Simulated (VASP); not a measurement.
# Cr (Im-3m) in VASP: a series of runs, part 2 of 2

VASP 6.6.1. Earlier steps stand in the parts before.

## (3) Relaxation of cell and atoms, PBEsol

INCAR reads:

```
ALGO = Fast
EDIFF = 1E-6
EDIFFG = -0.005
ENCUT = 600
GGA = PS
IBRION = 2
ISIF = 3
ISMEAR = 0
LASPH = True
LCHARG = False
LREAL = False
LWAVE = False
NELM = 80
NSW = 100
PREC = Accurate
SIGMA = 0.1
```

KPOINTS reads:

```
k-points
0
Gamma
  20 20 20
```

POSCAR reads:

```
Cr
1.0
   -1.4076736667      1.4076736667      1.4076736667
    1.4076736667     -1.4076736667      1.4076736667
    1.4076736667      1.4076736667     -1.4076736667
Cr
1
Direct
    0.0000000000      0.0000000000      0.0000000000
```

Potentials or basis: VASP PAW PBE potentials, release 64 (Cr_pv).

Command:

```bash
$ cat potpaw_PBE.64/Cr_pv/POTCAR > POTCAR
$ mpirun -np 1 vasp_std > vasp.out
```

OUTCAR:

```text
EDIFF = 1E-6
   EDIFFG = -0.005
   ENCUT = 600
   GGA = PS
   IBRION = 2
   ISIF = 3
   ISMEAR = 0
   LASPH = True
   LREAL = False
   NELM = 80
   NSW = 100
   PREC = Accurate

 ion  position               nearest neighbor table
   1  0.000  0.000  0.000-

  LATTYP: Found a body centered cubic cell.
 ALAT       =     2.8153473334

  Lattice vectors:

 A1 = (  -1.4076736667,   1.4076736667,   1.4076736667)
 A2 = (   1.4076736667,  -1.4076736667,   1.4076736667)
 A3 = (   1.4076736667,   1.4076736667,  -1.4076736667)

Analysis of symmetry for initial positions (statically):
=====================================================================
 Subroutine PRICEL returns:
 Original cell was already a primitive cell.

 Routine SETGRP: Setting up the symmetry group for a
 body centered cubic supercell.

 Subroutine GETGRP returns: Found 48 space group operations
 (whereof 48 operations were pure point group operations)
 out of a pool of 48 trial point group operations.

The static configuration has the point symmetry O_h .

Analysis of symmetry for dynamics (positions and initial velocities):
=====================================================================
 Subroutine PRICEL returns:
 Original cell was already a primitive cell.

 Routine SETGRP: Setting up the symmetry group for a
 body centered cubic supercell.

 Subroutine GETGRP returns: Found 48 space group operations
 (whereof 48 operations were pure point group operations)
 out of a pool of 48 trial point group operations.

The dynamic configuration has the point symmetry O_h .

 Subroutine INISYM returns: Found 48 space group operations
 (whereof 48 operations are pure point group operations),
 and found     1 'primitive' translations

----------------------------------------------------------------------------------------

                                     Primitive cell

  volume of cell :      11.1575

  direct lattice vectors                    reciprocal lattice vectors
    -1.407673667  1.407673667  1.407673667     0.000000000  0.355195960  0.355195960
     1.407673667 -1.407673667  1.407673667     0.355195960  0.000000000  0.355195960
     1.407673667  1.407673667 -1.407673667     0.355195960  0.355195960  0.000000000

  length of vectors
     2.438162311  2.438162311  2.438162311     0.502322945  0.502322945  0.502322945

  position of ions in fractional coordinates (direct lattice)
     0.000000000  0.000000000  0.000000000

  ion indices of the primitive-cell ions
   primitive index   ion index
                 1           1

----------------------------------------------------------------------------------------

 KPOINTS: k-points

Automatic generation of k-mesh.
 Grid dimensions read from file:
 generate k-points for:   20   20   20

 Generating k-lattice:

  Cartesian coordinates                     Fractional coordinates (reciprocal lattice)
     0.000000000  0.017759798  0.017759798     0.050000000  0.000000000  0.000000000
     0.017759798  0.000000000  0.017759798     0.000000000  0.050000000  0.000000000
     0.017759798  0.017759798  0.000000000     0.000000000  0.000000000  0.050000000

[... 46 lines left out ...]
 SYSTEM =  unknown system
   PREC   = accura    normal or accurate (medium, high low for compatibility)
   ISTART =      0    job   : 0-new  1-cont  2-samecut
   ICHARG =      2    charge: 1-file 2-atom 10-const
   ISPIN  =      1    spin polarized calculation?
   LNONCOLLINEAR =      F non collinear calculations
   LSORBIT =      F    spin-orbit coupling
   LASPH  =      T    aspherical Exc in radial PAW
   ENCUT  =  600.0 eV  44.10 Ry    6.64 a.u.   4.87  4.87  4.87*2*pi/ulx,y,z
   NELM   =     80;   NELMIN=  2; NELMDL= -5     # of ELM steps
   EDIFF  = 0.1E-05   stopping-criterion for ELM
   LREAL  =      F    real-space projection
   EDIFFG = -.5E-02   stopping-criterion for IOM
   NSW    =    100    number of steps for IOM
   IBRION =      2    ionic relax: 0-MD 1-quasi-New 2-CG
   NFREE  =      1    steps in history (QN), initial steepest desc. (CG)
   ISIF   =      3    stress and relaxation
   ISYM   =      2    0-nonsym 1-usesym 2-fastsym
   POTIM  = 0.5000    time-step for ionic-motion
   TEBEG  =    0.0;   TEEND  =   0.0 temperature during run
   PSTRESS=    0.0 pullay stress
   NELECT =      12.0000    total number of electrons
   NUPDOWN=      -1.0000    fix difference up-down
   EMIN   =  10.00;   EMAX   =-10.00  energy-range for DOS
   EFERMI =   0.00;   METHOD = LEGACY
   ISMEAR =     0;   SIGMA  =   0.10  broadening in eV -4-tet -1-fermi 0-gaus
   EFERMI_NEDOS =   21; number of points for ismear=-14 and -15
   IALGO  =     68    algorithm
   IMIX   =      4    mixing-type and parameters
     AMIX     =   0.40;   BMIX     =  1.00
     AMIX_MAG =   1.60;   BMIX_MAG =  1.00
  volume/ion in A,a.u.               =      11.16        75.29
  Fermi-wavevector in a.u.,A,eV,Ry     =   1.677310  3.169656 38.278194  2.813368
  Thomas-Fermi vector in A             =   2.761598
   LORBIT       =      0    0 simple, 1 ext, 2 COOP (PROOUT), +10 PAW based schemes
   GGA     = PS    functional components
   LHFCALC =     F    Hartree Fock is set to
   AEXX    =    0.0000 exact exchange contribution
   IVDW    =     0    specifies the selected vdW correction
   LEPSILON=     F    determine dielectric tensor
   LRPA    =     F    only Hartree local field effects (RPA)
 conjugate gradient relaxation of ions
 non-spin polarized calculation
 RMM-DIIS sequential band-by-band and
 Gauss-broadening in eV      SIGMA  =   0.10
  energy-cutoff  :      600.00
  volume of cell :       11.16
 maximum number of plane-waves:       386
   NGX =  9   NGY =  9   NGZ =  9

--------------------------------------- Ionic step        1  -------------------------------------------

 number of electron      12.0000007 magnetization

 Free energy of the ion-electron system (eV)
  ---------------------------------------------------
  ext. energy  EPLUGINS =         0.00000000
  ---------------------------------------------------
  free energy    TOTEN  =       -10.24539153 eV

  energy without entropy =      -10.24213095  energy(sigma->0) =      -10.24376124

------------------------ aborting loop because EDIFF is reached ----------------------------------------

  FORCE on cell =-STRESS in cart. coord.  units (eV):
  Direction    XX          YY          ZZ          XY          YZ          ZX
  --------------------------------------------------------------------------------------
  -------------------------------------------------------------------------------------
  Total       -0.0722200     -0.0722200     -0.0722200      0.0000000      0.0000000      0.0000000
  in kB      -10.3705544    -10.3705544    -10.3705544      0.0000000      0.0000000      0.0000000
  external PRESSURE =     -10.3705544 kB  Pullay stress =       0.0000000 kB
[... 127 lines left out ...]
--------------------------------------- Ionic step        5  -------------------------------------------

 number of electron      12.0000008 magnetization

 Free energy of the ion-electron system (eV)
  ---------------------------------------------------
  ext. energy  EPLUGINS =         0.00000000
  ---------------------------------------------------
  free energy    TOTEN  =       -10.24550972 eV

  energy without entropy =      -10.24226531  energy(sigma->0) =      -10.24388751

 E-fermi :  11.3960     XC(G=0): -14.0600

 val. band max:       11.3919747692   @ k =   0.1000   0.0500   0.0500
 cond. band min:      11.4147366484   @ k =   0.4500   0.1000   0.0000
 fundamental gap:      0.0227618793
 Fermi energy:        11.3960324126

 k-point     1 :       0.0000    0.0000    0.0000
  band No.  band energies     occupation
      1     -31.1480      2.00000
      2     -31.1480      2.00000
      3     -31.1480      2.00000
      4       3.3588      2.00000
      5      10.4185      2.00000
      6      10.4185      2.00000
      7      10.4185      2.00000
      8      12.5488      0.00000
      9      12.5488      0.00000
     10      18.4880      0.00000
[... 287 lines left out ...]
 k-point    24 :       0.2500    0.1000    0.0000
  band No.  band energies     occupation
      1     -31.8550      2.00000
      2     -31.3746      2.00000
      3     -31.1883      2.00000
      4       6.5987      2.00000
      5       9.3049      2.00000
      6       9.8739      2.00000
      7      12.1643      0.00000
      8      12.8557      0.00000
      9      13.2461      0.00000
     10      18.4875      0.00000

 [... further k-points ...]

------------------------ aborting loop because EDIFF is reached ----------------------------------------

  FORCE on cell =-STRESS in cart. coord.  units (eV):
  Direction    XX          YY          ZZ          XY          YZ          ZX
  --------------------------------------------------------------------------------------
  -------------------------------------------------------------------------------------
  Total       -0.0013053     -0.0013053     -0.0013053     -0.0000000     -0.0000000      0.0000000
  in kB       -0.1881177     -0.1881177     -0.1881177     -0.0000000     -0.0000000      0.0000000
  external PRESSURE =      -0.1881177 kB  Pullay stress =       0.0000000 kB
[... 16 lines left out ...]
  FREE ENERGIE OF THE ION-ELECTRON SYSTEM (eV)
  ---------------------------------------------------
  free  energy   TOTEN  =       -10.2455097206 eV

  energy  without entropy=      -10.2422653078  energy(sigma->0) =      -10.24388751

 reached required accuracy - stopping structural energy minimisation
```

It took 33 s on 1 thread of Intel Xeon 6975P-C (Granite Rapids), shared host; peak memory 0.16 GiB.

What came out:

* Free energy: -10.2455 eV
* Relaxed volume: 11.12 Å³/atom
* Relaxed cell: a = 2.435 Å, b = 2.435 Å, c = 2.435 Å, α = 109.47°, β = 109.47°, γ = 109.47°
* Space group after relaxing (to 0.05 Å): Im-3m (No. 229)
* Energy gained by relaxing: 0.1 meV/atom
* Ionic steps: 5
* Pressure after relaxing: 0.0 GPa
* Band gap on the k mesh: zero (band 6 reaches 13.98 eV, above the bottom of band 7 at 10.42 eV)

The path:
```
step  energy change (eV)  largest force (eV/Å)  pressure (GPa)  volume (Å³)
   1              0.0000                0.0000           -1.04        11.16
   2              0.0004                0.0000            1.87        11.04
   3             -0.0001                0.0000           -0.16        11.12
   4             -0.0001                0.0000            0.14        11.11
   5             -0.0001                0.0000           -0.02        11.12
```

Final structure:
```yaml
crystal:
  lattice:
    - [-1.40598, 1.40598, 1.40598]
    - [1.40598, -1.40598, 1.40598]
    - [1.40598, 1.40598, -1.40598]
  atoms:
    - { symbol: Cr, position: [0.00000, 0.00000, 0.00000] }
```

Levels at points of the mesh, in eV from the Fermi level:
```
           k point  band 2  band 3  band 4  band 5  band 6  band 7  band 8  band 9  band 10
(0.00, 0.00, 0.00)  -42.54  -42.54   -8.04   -0.98   -0.98   -0.98    1.15    1.15     7.09
(0.50, 0.00, 0.00)  -42.87  -42.55   -4.67   -2.62    1.17    1.19    1.52    3.00     7.09
(0.50, 0.50, 0.50)  -43.26  -43.26   -4.61   -4.61    2.59    2.59    2.59    7.09    10.90
```

Caveat: the PAW data sets were made with another functional, which shifts forces and pressure a little; the run has no spin polarisation. Spin polarisation is off, so any magnetic state and its effect on volume and gap are missing.
